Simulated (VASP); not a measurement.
# Ga2HN2 in VASP: single point with PBE+D3(BJ)

Aim: the single point of Ga2HN2 with PBE+D3(BJ).

Everything below comes from runs of VASP 6.6.1. Logs are shortened: lines on timing, memory, paths and dates and some standing lists are left out, and cuts for length are marked.

## 1. The cell of the first run

The cell holds a slab with vacuum, 10 atoms: a = 6.413 Å, b = 6.413 Å, c = 18.000 Å, α = 90.00°, β = 90.00°, γ = 120.00°.

## 2. Single point, PBE+D3(BJ)

INCAR reads:

```
  PREC = Accurate
  ENCUT = 520
  EDIFF = 1E-6
  ISMEAR = -1
  SIGMA = 0.05
  LREAL = F
  LASPH = T
  NELM = 120
  ALGO = Normal
  ISIF = 2
  LWAVE = F
  LCHARG = F
  LDIPOL = T
  IDIPOL = 3
  DIPOL = 0.5 0.5 0.241
  GGA = PE
  IVDW = 12
  ISYM = 0
  NBANDS = 48
  GGA_COMPAT = F
  NELMDL = -8
```

KPOINTS reads:

```
Automatic mesh
0
Gamma
  6 6 1
```

POSCAR reads:

```
Ga2HN2
1.0
    6.4131457442     -0.0000000001      0.0000000000
   -3.2065728720      5.5539471327      0.0000000000
    0.0000000000      0.0000000000     18.0000000000
Ga N H
4 4 2
Direct
    0.1666666667      0.3333333333      0.2222222222
    0.1666666667      0.8333333333      0.2222222222
    0.6666666667      0.3333333333      0.2222222222
    0.6666666667      0.8333333333      0.2222222222
    0.3333333333      0.1666666667      0.2222222222
    0.3333333333      0.6666666667      0.2222222222
    0.8333333333      0.1666666667      0.2222222222
    0.8333333333      0.6666666667      0.2222222222
    0.4586330236      0.5413669764      0.3183333333
    0.5413669764      0.4586330236      0.3183333333
```

Potentials or basis: VASP PAW PBE potentials, release 64 (Ga_d, N, H).

Command:

```sh
$ cat potpaw_PBE.64/Ga_d/POTCAR potpaw_PBE.64/N/POTCAR potpaw_PBE.64/H/POTCAR > POTCAR
$ mpirun -np 1 vasp_std > vasp.out
```

OUTCAR:

```text
PREC = Accurate
   ENCUT = 520
   EDIFF = 1E-6
   ISMEAR = -1
   LREAL = F
   LASPH = T
   NELM = 120
   ISIF = 2
   GGA = PE
   IVDW = 12
   ISYM = 0
   NELMDL = -8
 IVDW          = 12

 ion  position               nearest neighbor table
   1  0.167  0.333  0.222-   5 1.85   6 1.85   7 1.85
   2  0.167  0.833  0.222-   6 1.85   5 1.85   8 1.85
   3  0.667  0.333  0.222-   7 1.85   8 1.85   5 1.85
   4  0.667  0.833  0.222-   8 1.85   7 1.85   6 1.85
   5  0.333  0.167  0.222-   1 1.85   2 1.85   3 1.85
   6  0.333  0.667  0.222-   2 1.85   1 1.85   4 1.85
   7  0.833  0.167  0.222-   3 1.85   4 1.85   1 1.85
   8  0.833  0.667  0.222-   4 1.85   3 1.85   2 1.85
   9  0.459  0.541  0.318-
  10  0.541  0.459  0.318-

IMPORTANT INFORMATION: All symmetrisations will be switched off!
NOSYMM: (Re-)initialisation of all symmetry stuff for point group C_1.

----------------------------------------------------------------------------------------

                                     Primitive cell

  volume of cell :     641.1289

  direct lattice vectors                    reciprocal lattice vectors
     6.413145744 -0.000000000  0.000000000     0.155929717  0.090026064  0.000000000
    -3.206572872  5.553947133  0.000000000     0.000000000  0.180052128  0.000000000
     0.000000000  0.000000000 18.000000000     0.000000000  0.000000000  0.055555556

  length of vectors
     6.413145744  6.413145744 18.000000000     0.180052128  0.180052128  0.055555556

  position of ions in fractional coordinates (direct lattice)
     0.166666667  0.333333333  0.222222222
     0.166666667  0.833333333  0.222222222
     0.666666667  0.333333333  0.222222222
     0.666666667  0.833333333  0.222222222
     0.333333333  0.166666667  0.222222222
     0.333333333  0.666666667  0.222222222
     0.833333333  0.166666667  0.222222222
     0.833333333  0.666666667  0.222222222
     0.458633024  0.541366976  0.318333333
     0.541366976  0.458633024  0.318333333

  ion indices of the primitive-cell ions
   primitive index   ion index
                 1           1
                 2           2
                 3           3
                 4           4
                 5           5
                 6           6
                 7           7
                 8           8
                 9           9
                10          10

----------------------------------------------------------------------------------------

 KPOINTS: Automatic mesh

Automatic generation of k-mesh.
 Grid dimensions read from file:
 generate k-points for:    6    6    1

 Generating k-lattice:

  Cartesian coordinates                     Fractional coordinates (reciprocal lattice)
     0.025988286  0.015004344  0.000000000     0.166666667  0.000000000  0.000000000
     0.000000000  0.030008688  0.000000000     0.000000000  0.166666667  0.000000000
     0.000000000  0.000000000  0.055555556     0.000000000  0.000000000  1.000000000

  Length of vectors
     0.030008688  0.030008688  0.055555556

  Shift w.r.t. Gamma in fractional coordinates (k-lattice)
     0.000000000  0.000000000  0.000000000

 Subroutine IBZKPT returns following result:
 ===========================================

 Found     20 irreducible k-points:

 Following reciprocal coordinates:
            Coordinates               Weight
  0.000000  0.000000  0.000000      1.000000
  0.166667  0.000000  0.000000      2.000000
  0.000000  0.166667  0.000000      2.000000
 -0.166667  0.166667  0.000000      2.000000
  0.333333  0.000000  0.000000      2.000000
  0.000000  0.333333  0.000000      2.000000
[... 12 lines left out ...]
  0.500000 -0.166667  0.000000      2.000000
  0.333333  0.333333  0.000000      2.000000
   k-points           NKPTS =     20   k-points in BZ     NKDIM =     20   number of bands    NBANDS=     48
   number of dos      NEDOS =    301   number of ions     NIONS =     10
   total plane-waves  NPLWV = 322560
   dimension x,y,z NGX =    48 NGY =   48 NGZ =  140
   dimension x,y,z NGXF=    96 NGYF=   96 NGZF=  280
   ions per type =               4   4   2
   NGX,Y,Z   is equivalent  to a cutoff of  12.44, 12.44, 12.93 a.u.
   NGXF,Y,Z  is equivalent  to a cutoff of  24.89, 24.89, 25.86 a.u.
 SYSTEM =  unknown system
   PREC   = accura    normal or accurate (medium, high low for compatibility)
   ISTART =      0    job   : 0-new  1-cont  2-samecut
   ICHARG =      2    charge: 1-file 2-atom 10-const
   ISPIN  =      1    spin polarized calculation?
   LNONCOLLINEAR =      F non collinear calculations
   LSORBIT =      F    spin-orbit coupling
   LASPH  =      T    aspherical Exc in radial PAW
   ENCUT  =  520.0 eV  38.22 Ry    6.18 a.u.  11.92 11.92 33.47*2*pi/ulx,y,z
   NELM   =    120;   NELMIN=  2; NELMDL= -8     # of ELM steps
   EDIFF  = 0.1E-05   stopping-criterion for ELM
   LREAL  =      F    real-space projection
   EDIFFG = 0.1E-04   stopping-criterion for IOM
   NSW    =      0    number of steps for IOM
   IBRION =     -1    ionic relax: 0-MD 1-quasi-New 2-CG
   NFREE  =      0    steps in history (QN), initial steepest desc. (CG)
   ISIF   =      2    stress and relaxation
   ISYM   =      0    0-nonsym 1-usesym 2-fastsym
   POTIM  = 0.5000    time-step for ionic-motion
   TEBEG  =    0.0;   TEEND  =   0.0 temperature during run
   PSTRESS=    0.0 pullay stress
   NELECT =      74.0000    total number of electrons
   NUPDOWN=      -1.0000    fix difference up-down
   EMIN   =  10.00;   EMAX   =-10.00  energy-range for DOS
   EFERMI =   0.00;   METHOD = LEGACY
   ISMEAR =    -1;   SIGMA  =   0.05  broadening in eV -4-tet -1-fermi 0-gaus
   EFERMI_NEDOS =   21; number of points for ismear=-14 and -15
   IALGO  =     38    algorithm
   IMIX   =      4    mixing-type and parameters
     AMIX     =   0.40;   BMIX     =  1.00
     AMIX_MAG =   1.60;   BMIX_MAG =  1.00
  volume/ion in A,a.u.               =      64.11       432.66
  Fermi-wavevector in a.u.,A,eV,Ry     =   0.797083  1.506269  8.644346  0.635342
  Thomas-Fermi vector in A             =   1.903732
   LORBIT       =      0    0 simple, 1 ext, 2 COOP (PROOUT), +10 PAW based schemes
   GGA     = PE    functional components
   LHFCALC =     F    Hartree Fock is set to
   AEXX    =    0.0000 exact exchange contribution
   IVDW    =    12    specifies the selected vdW correction
   LEPSILON=     F    determine dielectric tensor
   LRPA    =     F    only Hartree local field effects (RPA)
 non-spin polarized calculation
  energy-cutoff  :      520.00
  volume of cell :      641.13
 maximum number of plane-waves:     17274
   NGX = 23   NGY = 23   NGZ = 67

 dipolmoment           0.000000      0.000000     -0.000139 electrons x Angstroem

 number of electron      73.9999970 magnetization

 dipolmoment           0.000000      0.000000      0.014054 electrons x Angstroem

 Free energy of the ion-electron system (eV)
  ---------------------------------------------------
  ext. energy  EPLUGINS =         0.00000000
  ---------------------------------------------------
  free energy    TOTEN  =       -51.68015317 eV

  energy without entropy =      -51.68015317  energy(sigma->0) =      -51.68015317

 E-fermi :  -2.7684     XC(G=0):  -2.5690

 val. band max:       -3.9073351220   @ k =   0.3333   0.3333   0.0000
 cond. band min:      -1.3409956696   @ k =   0.0000   0.0000   0.0000
 fundamental gap:      2.5663394524
 Fermi energy:        -2.7684467446

 k-point     1 :       0.0000    0.0000    0.0000
  band No.  band energies     occupation
      1     -19.1516      2.00000
      2     -18.5272      2.00000
      3     -18.4908      2.00000
      4     -18.4675      2.00000
      5     -17.2133      2.00000
      6     -17.2121      2.00000
[... 40 lines left out ...]
     47       2.1152      0.00000
     48       2.6657      0.00000

 k-point     2 :       0.1667    0.0000    0.0000
  band No.  band energies     occupation
      1     -19.0978      2.00000
      2     -18.5419      2.00000
      3     -18.4865      2.00000
      4     -18.4726      2.00000
      5     -17.2177      2.00000
      6     -17.1937      2.00000
[... 40 lines left out ...]
     47       2.2516      0.00000
     48       2.7385      0.00000

 k-point     3 :       0.0000    0.1667    0.0000
  band No.  band energies     occupation
      1     -19.0978      2.00000
      2     -18.5419      2.00000
      3     -18.4865      2.00000
      4     -18.4726      2.00000
      5     -17.2177      2.00000
      6     -17.1937      2.00000
[... 40 lines left out ...]
     47       2.2516      0.00000
     48       2.7385      0.00000

 k-point     4 :      -0.1667    0.1667    0.0000
  band No.  band energies     occupation
      1     -19.0979      2.00000
      2     -18.5325      2.00000
      3     -18.5076      2.00000
      4     -18.4607      2.00000
      5     -17.2164      2.00000
      6     -17.1945      2.00000
[... 754 lines left out ...]
     47       2.9597      0.00000
     48       3.0794      0.00000

 k-point    19 :       0.5000   -0.1667    0.0000
  band No.  band energies     occupation
      1     -18.8391      2.00000
      2     -18.6697      2.00000
      3     -18.5520      2.00000
      4     -18.4190      2.00000
      5     -17.2275      2.00000
      6     -17.2161      2.00000
[... 40 lines left out ...]
     47       3.0222      0.00000
     48       3.0810      0.00000

 k-point    20 :       0.3333    0.3333    0.0000
  band No.  band energies     occupation
      1     -18.7262      2.00000
      2     -18.6802      2.00000
      3     -18.6530      2.00000
      4     -18.3999      2.00000
      5     -17.2290      2.00000
      6     -17.2280      2.00000
[... 40 lines left out ...]
     47       3.0468      0.00000
     48       3.2604      0.00000

------------------------ aborting loop because EDIFF is reached ----------------------------------------

 vacuum level on the upper side and lower side of the slab       (xc-potential included)        -0.063        -0.106

 Edisp (eV)   -0.86239

 E8    (eV) :    -0.3479

  FORCE on cell =-STRESS in cart. coord.  units (eV):
  Direction    XX          YY          ZZ          XY          YZ          ZX
  --------------------------------------------------------------------------------------
  -------------------------------------------------------------------------------------
  Total      -1.26325     0.16096     2.17200     1.23339     0.26579    -0.46035
  in kB      -3.15684     0.40223     5.42781     3.08223     0.66420    -1.15041
  external pressure =        0.89 kB  Pullay stress =        0.00 kB

 VOLUME and BASIS-vectors are now :
 -----------------------------------------------------------------------------
  energy-cutoff  :      520.00
  volume of cell :      641.13
      direct lattice vectors                 reciprocal lattice vectors
     6.413145744 -0.000000000  0.000000000     0.155929717  0.090026064  0.000000000
    -3.206572872  5.553947133  0.000000000     0.000000000  0.180052128  0.000000000
     0.000000000  0.000000000 18.000000000     0.000000000  0.000000000  0.055555556

 POSITION                                       TOTAL-FORCE (eV/Angst)
 -----------------------------------------------------------------------------------
      0.00000      1.85132      4.00000        -0.026843     -0.182907     -0.158872
     -1.60329      4.62829      4.00000        -0.138718      0.080085     -0.170908
      3.20657      1.85132      4.00000         0.110400     -0.063733     -0.262283
      1.60329      4.62829      4.00000         0.144980      0.114697     -0.158874
      1.60329      0.92566      4.00000         0.008997     -0.315693     -0.259034
     -0.00000      3.70263      4.00000        -0.109170      0.063040     -0.074613
      4.80986      0.92566      4.00000        -0.001220      0.000698      0.038873
      3.20657      3.70263      4.00000         0.277886      0.150060     -0.259035
      1.20535      3.00672      5.73000         2.386663     -1.377941      0.587277
      2.00123      2.54722      5.73000        -2.652975      1.531694      0.717470
 -----------------------------------------------------------------------------------
    total drift:                                0.000075     -0.000036      0.002079

  FREE ENERGIE OF THE ION-ELECTRON SYSTEM (eV)
  ---------------------------------------------------
  free  energy   TOTEN  =       -52.5425436145 eV

  energy  without entropy=      -52.5425436144  energy(sigma->0) =      -52.54254361

 vacuum level on the upper side and lower side of the slab         1.534         1.487
```

It took 43 min on 1 thread of Intel Xeon 8259CL, shared host; peak memory 0.97 GiB.

What came out:

```
Free energy                : -52.5425 eV
Largest force              : 3.146 eV/Å
Band gap on the k mesh     : 2.57 eV (least direct gap 2.80 eV)
Dispersion energy per atom : -0.086 eV
```

Forces on the atoms (eV/Å):
```
Ga  -0.027 -0.183 -0.159
Ga  -0.139  0.080 -0.171
Ga   0.110 -0.064 -0.262
Ga   0.145  0.115 -0.159
N    0.009 -0.316 -0.259
N   -0.109  0.063 -0.075
N   -0.001  0.001  0.039
N    0.278  0.150 -0.259
H    2.387 -1.378  0.587
H   -2.653  1.532  0.717
```

Levels at points of the mesh, in eV from the valence-band top:
```csv
k point,band 34,band 35,band 36,band 37,band 38,band 39,band 40,band 41
"(0.00, 0.00, 0.00)",-0.29,-0.24,-0.24,-0.24,2.57,4.03,4.64,4.71
"(0.50, 0.00, 0.00)",-1.20,-0.98,-0.51,-0.15,3.98,4.53,4.58,5.12
"(0.00, 0.50, 0.00)",-1.20,-0.98,-0.51,-0.15,3.98,4.53,4.58,5.12
"(0.50, 0.50, 0.00)",-1.17,-0.99,-0.36,-0.20,3.75,4.54,4.84,5.02
```
